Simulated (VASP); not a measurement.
# ZrH (P4_2/mmc) in VASP: a series of runs

ZrH is run at these levels: PBEsol; tasks: electric field gradients.

Everything below comes from runs of VASP 6.6.1. Logs are shortened: lines on timing, memory, paths and dates and some standing lists are left out, and cuts for length are marked.

### Step 1. The cell of the first run

Symmetry: P4_2/mmc, No. 131, tetragonal system. The conventional cell has a = 3.178 Å, b = 3.178 Å, c = 4.948 Å, α = 90.00°, β = 90.00°, γ = 90.00°. Within 2.7 Å of Zr (site symmetry mmm) lie 4 H at 2.01 Å. H (site symmetry -4m2) has 4 Zr at 2.01 Å and 2 H at 2.47 Å within 2.7 Å.

### Step 2. Electric field gradients, PBEsol (equal xx and yy strain of -2 %)

Input file INCAR:

```
ALGO = Normal ; EDIFF = 1E-8
ENCUT = 400 ; GGA = PS
GGA_COMPAT = False ; ISIF = 2
ISMEAR = -1 ; LASPH = True
LCHARG = False ; LEFG = True
LREAL = False ; LWAVE = False
NBANDS = 21 ; NELM = 120
PREC = Accurate ; SIGMA = 0.02
```

Input file KPOINTS:

```
k-points
0
Gamma
  9 9 6
```

Input file POSCAR:

```
ZrH
1.0
    3.1779358645      0.0000000000      0.0000000000
    0.0000000000      3.1779358645      0.0000000000
    0.0000000000      0.0000000000      4.9480000000
Zr H
2 2
Direct
    0.0000000000      0.5000000000      0.0000000000
    0.5000000000      0.0000000000      0.5000000000
    0.0000000000      0.0000000000      0.7500000000
    0.0000000000      0.0000000000      0.2500000000
```

Potentials or basis: VASP PAW PBE potentials, release 64 (Zr_sv, H).

Command:

```bash
> cat potpaw_PBE.64/Zr_sv/POTCAR potpaw_PBE.64/H/POTCAR > POTCAR
> mpirun -np 1 vasp_std > vasp.out
```

OUTCAR:

```text
EDIFF = 1E-8
   ENCUT = 400
   GGA = PS
   ISIF = 2
   ISMEAR = -1
   LASPH = True
   LREAL = False
   NELM = 120
   PREC = Accurate

 ion  position               nearest neighbor table
   1  0.000  0.500  0.000-   3 2.01   4 2.01   3 2.01   4 2.01   2 3.34   2 3.34   2 3.34   2 3.34
                             2 3.34   2 3.34   2 3.34   2 3.34
   2  0.500  0.000  0.500-   3 2.01   4 2.01   3 2.01   4 2.01   1 3.34   1 3.34   1 3.34   1 3.34
                             1 3.34   1 3.34   1 3.34   1 3.34
   3  0.000  0.000  0.750-   1 2.01   2 2.01   1 2.01   2 2.01
   4  0.000  0.000  0.250-   1 2.01   2 2.01   1 2.01   2 2.01

  LATTYP: Found a simple tetragonal cell.
 ALAT       =     3.1779358645
 C/A-ratio  =     1.5569854808

  Lattice vectors:

 A1 = (   3.1779358645,   0.0000000000,   0.0000000000)
 A2 = (   0.0000000000,   3.1779358645,   0.0000000000)
 A3 = (   0.0000000000,   0.0000000000,   4.9480000000)

Analysis of symmetry for initial positions (statically):
=====================================================================
 Subroutine PRICEL returns:
 Original cell was already a primitive cell.

 Routine SETGRP: Setting up the symmetry group for a
 simple tetragonal supercell.

 Subroutine GETGRP returns: Found 16 space group operations
 (whereof  8 operations were pure point group operations)
 out of a pool of 16 trial point group operations.

The static configuration has the point symmetry D_2h.
 The point group associated with its full space group is D_4h.

Analysis of symmetry for dynamics (positions and initial velocities):
=====================================================================
 Subroutine PRICEL returns:
 Original cell was already a primitive cell.

 Routine SETGRP: Setting up the symmetry group for a
 simple tetragonal supercell.

 Subroutine GETGRP returns: Found 16 space group operations
 (whereof  8 operations were pure point group operations)
 out of a pool of 16 trial point group operations.

The dynamic configuration has the point symmetry D_2h.
 The point group associated with its full space group is D_4h.

 Subroutine INISYM returns: Found 16 space group operations
 (whereof  8 operations are pure point group operations),
 and found     1 'primitive' translations

----------------------------------------------------------------------------------------

                                     Primitive cell

  volume of cell :      49.9712

  direct lattice vectors                    reciprocal lattice vectors
     3.177935865  0.000000000  0.000000000     0.314669661  0.000000000  0.000000000
     0.000000000  3.177935865  0.000000000     0.000000000  0.314669661  0.000000000
     0.000000000  0.000000000  4.948000000     0.000000000  0.000000000  0.202101859

  length of vectors
     3.177935865  3.177935865  4.948000000     0.314669661  0.314669661  0.202101859

  position of ions in fractional coordinates (direct lattice)
     0.000000000  0.500000000  0.000000000
     0.500000000  0.000000000  0.500000000
     0.000000000  0.000000000  0.750000000
     0.000000000  0.000000000  0.250000000

  ion indices of the primitive-cell ions
   primitive index   ion index
                 1           1
                 2           2
                 3           3
                 4           4

----------------------------------------------------------------------------------------

 KPOINTS: k-points

Automatic generation of k-mesh.
 Grid dimensions read from file:
 generate k-points for:    9    9    6

 Generating k-lattice:

  Cartesian coordinates                     Fractional coordinates (reciprocal lattice)
     0.034963296  0.000000000  0.000000000     0.111111111  0.000000000  0.000000000
     0.000000000  0.034963296  0.000000000     0.000000000  0.111111111  0.000000000
     0.000000000  0.000000000  0.033683643     0.000000000  0.000000000  0.166666667

  Length of vectors
     0.034963296  0.034963296  0.033683643

  Shift w.r.t. Gamma in fractional coordinates (k-lattice)
     0.000000000  0.000000000  0.000000000

 Subroutine IBZKPT returns following result:
 ===========================================

 Found     60 irreducible k-points:

 Following reciprocal coordinates:
            Coordinates               Weight
  0.000000  0.000000  0.000000      1.000000
  0.111111  0.000000  0.000000      4.000000
  0.222222  0.000000  0.000000      4.000000
  0.333333  0.000000  0.000000      4.000000
  0.444444  0.000000  0.000000      4.000000
  0.111111  0.111111  0.000000      4.000000
[... 16 lines left out ...]
  0.333333  0.111111  0.166667     16.000000
  0.444444  0.111111  0.166667     16.000000
 [... further k-points ...]
   k-points           NKPTS =     60   k-points in BZ     NKDIM =     60   number of bands    NBANDS=     21
   number of dos      NEDOS =    301   number of ions     NIONS =      4
   total plane-waves  NPLWV =  18432
   dimension x,y,z NGX =    24 NGY =   24 NGZ =   32
   dimension x,y,z NGXF=    48 NGYF=   48 NGZF=   64
   ions per type =               2   2
   NGX,Y,Z   is equivalent  to a cutoff of  12.56, 12.56, 10.75 a.u.
   NGXF,Y,Z  is equivalent  to a cutoff of  25.11, 25.11, 21.50 a.u.
 SYSTEM =  unknown system
   PREC   = accura    normal or accurate (medium, high low for compatibility)
   ISTART =      0    job   : 0-new  1-cont  2-samecut
   ICHARG =      2    charge: 1-file 2-atom 10-const
   ISPIN  =      1    spin polarized calculation?
   LNONCOLLINEAR =      F non collinear calculations
   LSORBIT =      F    spin-orbit coupling
   LASPH  =      T    aspherical Exc in radial PAW
   ENCUT  =  400.0 eV  29.40 Ry    5.42 a.u.   5.18  5.18  8.07*2*pi/ulx,y,z
   NELM   =    120;   NELMIN=  2; NELMDL= -5     # of ELM steps
   EDIFF  = 0.1E-07   stopping-criterion for ELM
   LREAL  =      F    real-space projection
   EDIFFG = 0.1E-06   stopping-criterion for IOM
   NSW    =      0    number of steps for IOM
   IBRION =     -1    ionic relax: 0-MD 1-quasi-New 2-CG
   NFREE  =      0    steps in history (QN), initial steepest desc. (CG)
   ISIF   =      2    stress and relaxation
   ISYM   =      2    0-nonsym 1-usesym 2-fastsym
   POTIM  = 0.5000    time-step for ionic-motion
   TEBEG  =    0.0;   TEEND  =   0.0 temperature during run
   PSTRESS=    0.0 pullay stress
   NELECT =      26.0000    total number of electrons
   NUPDOWN=      -1.0000    fix difference up-down
   EMIN   =  10.00;   EMAX   =-10.00  energy-range for DOS
   EFERMI =   0.00;   METHOD = LEGACY
   ISMEAR =    -1;   SIGMA  =   0.02  broadening in eV -4-tet -1-fermi 0-gaus
   EFERMI_NEDOS =   21; number of points for ismear=-14 and -15
   IALGO  =     38    algorithm
   IMIX   =      4    mixing-type and parameters
     AMIX     =   0.40;   BMIX     =  1.00
     AMIX_MAG =   1.60;   BMIX_MAG =  1.00
  volume/ion in A,a.u.               =      12.49        84.31
  Fermi-wavevector in a.u.,A,eV,Ry     =   1.316718  2.488235 23.589035  1.733745
  Thomas-Fermi vector in A             =   2.446810
   LORBIT       =      0    0 simple, 1 ext, 2 COOP (PROOUT), +10 PAW based schemes
   GGA     = PS    functional components
   LHFCALC =     F    Hartree Fock is set to
   AEXX    =    0.0000 exact exchange contribution
   IVDW    =     0    specifies the selected vdW correction
   LEPSILON=     F    determine dielectric tensor
   LRPA    =     F    only Hartree local field effects (RPA)
 non-spin polarized calculation
  energy-cutoff  :      400.00
  volume of cell :       49.97
 maximum number of plane-waves:       922
 NGX is ok and might be reduce to    24

 number of electron      25.9999996 magnetization

 Free energy of the ion-electron system (eV)
  ---------------------------------------------------
  ext. energy  EPLUGINS =         0.00000000
  ---------------------------------------------------
  free energy    TOTEN  =       -26.63894758 eV

  energy without entropy =      -26.63526724  energy(sigma->0) =      -26.63710741

 E-fermi :   8.4889     XC(G=0): -11.3450

 val. band max:        8.4877694311   @ k =   0.4444   0.3333   0.5000
 cond. band min:       8.4937267680   @ k =   0.2222   0.0000   0.1667
 fundamental gap:      0.0059573369
 Fermi energy:         8.4889312597

 k-point     1 :       0.0000    0.0000    0.0000
  band No.  band energies     occupation
      1     -40.1806      2.00000
      2     -40.0574      2.00000
      3     -18.6437      2.00000
      4     -18.0471      2.00000
      5     -18.0471      2.00000
      6     -17.8450      2.00000
[... 13 lines left out ...]
     20      13.5158      0.00000
     21      14.8453      0.00000

 k-point     2 :       0.1111    0.0000    0.0000
  band No.  band energies     occupation
      1     -40.1705      2.00000
      2     -40.0546      2.00000
      3     -18.6116      2.00000
      4     -18.1193      2.00000
      5     -18.0357      2.00000
      6     -17.8836      2.00000
[... 13 lines left out ...]
     20      13.5006      0.00000
     21      15.7206      0.00000

 k-point     3 :       0.2222    0.0000    0.0000
  band No.  band energies     occupation
      1     -40.1437      2.00000
      2     -40.0488      2.00000
      3     -18.5215      2.00000
      4     -18.3006      2.00000
      5     -18.0735      2.00000
      6     -18.0055      2.00000
[... 13 lines left out ...]
     20      14.1563      0.00000
     21      15.0394      0.00000
[... 457 lines left out ...]
 k-point    23 :       0.3333    0.1111    0.1667
  band No.  band energies     occupation
      1     -40.0967      2.00000
      2     -40.0458      2.00000
      3     -18.5635      2.00000
      4     -18.3614      2.00000
      5     -18.2477      2.00000
      6     -18.0251      2.00000
[... 13 lines left out ...]
     20      14.4985      0.00000
     21      15.5872      0.00000

 k-point    24 :       0.4444    0.1111    0.1667
  band No.  band energies     occupation
      1     -40.0684      2.00000
      2     -40.0496      2.00000
      3     -18.6786      2.00000
      4     -18.4542      2.00000
      5     -18.1720      2.00000
      6     -18.0539      2.00000
[... 13 lines left out ...]
     20      14.5283      0.00000
     21      16.2518      0.00000

 [... further k-points ...]

------------------------ aborting loop because EDIFF is reached ----------------------------------------

  FORCE on cell =-STRESS in cart. coord.  units (eV):
  Direction    XX          YY          ZZ          XY          YZ          ZX
  --------------------------------------------------------------------------------------
  -------------------------------------------------------------------------------------
  Total        0.4546958      0.4546958      0.7722836      0.0000000      0.0000000      0.0000000
  in kB       14.5784578     14.5784578     24.7609583      0.0000000      0.0000000      0.0000000
  external PRESSURE =      17.9726247 kB  Pullay stress =       0.0000000 kB

 VOLUME and BASIS-vectors are now :
 -----------------------------------------------------------------------------
  energy-cutoff  :      400.00
  volume of cell :       49.97
      direct lattice vectors                 reciprocal lattice vectors
     3.177935865  0.000000000  0.000000000     0.314669661  0.000000000  0.000000000
     0.000000000  3.177935865  0.000000000     0.000000000  0.314669661  0.000000000
     0.000000000  0.000000000  4.948000000     0.000000000  0.000000000  0.202101859

 POSITION                                       TOTAL-FORCE (eV/Angst)
 -----------------------------------------------------------------------------------
      0.00000      1.58897      0.00000        -0.000000      0.000000      0.000000
      1.58897      0.00000      2.47400        -0.000000      0.000000      0.000000
      0.00000      0.00000      3.71100         0.000000      0.000000     -0.000000
      0.00000      0.00000      1.23700        -0.000000     -0.000000      0.000000
 -----------------------------------------------------------------------------------
    total drift:                                0.000000      0.000000     -0.000000

  FREE ENERGIE OF THE ION-ELECTRON SYSTEM (eV)
  ---------------------------------------------------
  free  energy   TOTEN  =       -26.6389475819 eV

  energy  without entropy=      -26.6352672429  energy(sigma->0) =      -26.63710741

 Electric field gradients (V/A^2)
---------------------------------------------------------------------
 ion       V_xx      V_yy      V_zz      V_xy      V_xz      V_yz
---------------------------------------------------------------------
   1      91.788   -52.885   -38.903    -0.000    -0.000    -0.000
   2     -52.885    91.788   -38.903     0.000    -0.000     0.000
   3      -0.536    -0.536     1.072    -0.000    -0.000     0.000
   4      -0.536    -0.536     1.072    -0.000     0.000     0.000
---------------------------------------------------------------------

 Electric field gradients after diagonalization (V/A^2)
 (convention: |V_zz| > |V_xx| > |V_yy|)
----------------------------------------------------------------------
 ion       V_xx      V_yy      V_zz     asymmetry (V_yy - V_xx)/ V_zz
----------------------------------------------------------------------
   1     -52.885   -38.903    91.788       0.152
   2     -52.885   -38.903    91.788       0.152
   3      -0.536    -0.536     1.072       0.000
   4      -0.536    -0.536     1.072       0.000
----------------------------------------------------------------------

           NMR quadrupolar parameters

 Cq : quadrupolar parameter    Cq=e*Q*V_zz/h
 eta: asymmetry parameters     (V_yy - V_xx)/ V_zz
 Q  : nuclear electric quadrupole moment in mb (millibarn)
----------------------------------------------------------------------
 ion       Cq(MHz)       eta       Q (mb)
----------------------------------------------------------------------
   1       0.222       0.152       1.000
   2       0.222       0.152       1.000
   3       0.003       0.000       1.000
   4       0.003       0.000       1.000
----------------------------------------------------------------------
```

Run time: 37 s. Hardware: 1 thread of Intel Xeon 8259CL, shared host; peak memory 0.17 GiB.

Results:

- Free energy: -26.6389 eV
- Pressure: 1.8 GPa
- Band gap on the k mesh: zero (bands 13 and 14 overlap by 0.97 eV)
- Largest electric field gradient by atom: Zr +91.8; H +1.1 V/Å²

Electric field gradients, principal values (V/Å²):
```
atom    least   middle  greatest (by size)
1 Zr  -38.903  -52.885              91.788
2 Zr  -38.903  -52.885              91.788
 3 H   -0.536   -0.536               1.072
 4 H   -0.536   -0.536               1.072
```

Caveat: the cell differs from its parent crystal (equal xx and yy strain of -2 %); without QUAD_EFG the Cq values of the log hold for a quadrupole moment of 1 mb, not for the nuclei; the PAW data sets were made with another functional, which shifts forces and pressure a little.

(Part 1 of 2 ends here.)

The gap in the log of VASP goes by the Fermi energy; the results here count the filled bands.